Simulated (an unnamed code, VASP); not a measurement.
# CdF2: VASP beside the unnamed code

```
Cd F
1.0
     0.00000    2.69418    2.69418
     2.69418    0.00000    2.69418
     2.69418    2.69418    0.00000
Cd F
1 2
Direct
  0.00000 0.00000 0.00000
  0.25000 0.25000 0.25000
  0.75000 0.75000 0.75000
```

Alike in both runs: task single point; functional r2SCAN; k mesh 6 × 6 × 6; no spin polarisation.

|  | VASP | unnamed code |
| --- | --- | --- |
| version | VASP 6.6.1 | unnamed code |
| potentials or method | VASP PAW PBE potentials, release 64 (Cd, F) | plane waves |
| plane-wave cutoff (eV) | 660 | 500 |
| occupations | methfessel-paxton of order 1, width 0.001 eV | cold, width 0.001 eV |
| valence electrons in the cell | 26 | 34 |

The unnamed code gave:

| Property | Result |
| --- | --- |
| gap on the k mesh at the Fermi level (eV) | 3.81 |
| pressure (GPa) | 0.0 |

Q: Which values does VASP return?

A: gap on the k mesh at the Fermi level (eV): 3.77; pressure (GPa): 0.7.

VASP's potentials were made for PBE, not for r2SCAN. VASP's potentials hold 26 valence electrons a cell and the unnamed code's 34, so a difference there can come from the potentials and not from the codes.

Time and hardware:

|  | VASP | unnamed code |
| --- | --- | --- |
| wall time | not given | 1.6 s |
| run on | 1 core | 4 threads |
| processor | Intel Xeon 8259CL | Arm Neoverse N1 |
| launch command | `mpirun -np 1 vasp_std > vasp.out` | `dft run input.yaml --threads 4 --pin off --max-ram 3686MiB --backend cpu --events-out ev --progress --plain --runs-dir out` |

Each run was timed once on a shared host, so it is rough. A time includes anything else that the run computed. The unnamed code was a development build. These times show the scale of the cost.
